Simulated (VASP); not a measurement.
Wanted: the native input for a VASP 6.6.1 run.

| Property | Result |
| --- | --- |
| Task | single point |
| Functional | PBE |
| Potentials or basis | VASP PAW PBE potentials, release 64 (Nd_3, Tl_d, P), 4f in core |
| Cutoff | 500 eV |
| k mesh | 6 × 6 × 6 |
| Occupations | gaussian, width 0.1 eV |
| Spin | no spin polarisation |
| Dipole correction | no |
| Further INCAR settings | ALGO = Normal; EDIFF = 1e-06; NBANDS = 35 |

The structure of NdTl2P3 lies in POSCAR:

```
NdTl2P3
1.0
    6.2871716164      0.0000000000      0.0000000000
   -3.1435858082      5.4448503378      0.0000000000
    0.0000000000      0.0000000000      5.2853166189
Nd Tl P
1 2 3
Direct
    0.3333333333      0.6666666667      0.0000000000
    0.6666666667      0.3333333333      0.5000000000
    0.0000000000      0.0000000000      0.0000000000
    0.2138292370      0.7861707630      0.5000000000
    0.2138292370      0.4276584739      0.5000000000
    0.5723415261      0.7861707630      0.5000000000
```

The cell was generated, and may not be a known phase.

These files were run (other wordings do the same):

INCAR

```
SYSTEM = NdTl2P3
PREC = Accurate
ENCUT = 500
EDIFF = 1E-6
ISMEAR = 0
SIGMA = 0.1
LREAL = .FALSE.
LASPH = .TRUE.
NELM = 200
ALGO = Normal
ISIF = 2
LWAVE = .FALSE.
LCHARG = .FALSE.
GGA = PE
NBANDS = 35
GGA_COMPAT = .FALSE.
LMAXMIX = 6
```

KPOINTS

```
Automatic mesh
0
G
  6 6 6
  0 0 0
```

Potentials or basis: VASP PAW PBE potentials, release 64 (Nd_3, Tl_d, P), 4f in core.

The run is started by

```bash
$ cat potpaw_PBE.64/Nd_3/POTCAR potpaw_PBE.64/Tl_d/POTCAR potpaw_PBE.64/P/POTCAR > POTCAR
$ mpirun -np 1 vasp_std > vasp.out
```

Results of the run:

```yaml
Pressure: -0.1 GPa
Largest_force: 0.086 eV/Å
Band_gap_on_the_k_mesh: zero (bands 26 and 27 overlap by 0.84 eV)
```

Caveat: spin-orbit coupling is left out, which moves the levels of the heavy elements; the 4f electrons are frozen in the core, so they carry no moment and show no levels.

It took 2.8 min on 1 thread of Intel(R) Xeon(R) Platinum 8488C (Sapphire Rapids), with other jobs on the host, peak memory 0.38 GiB.
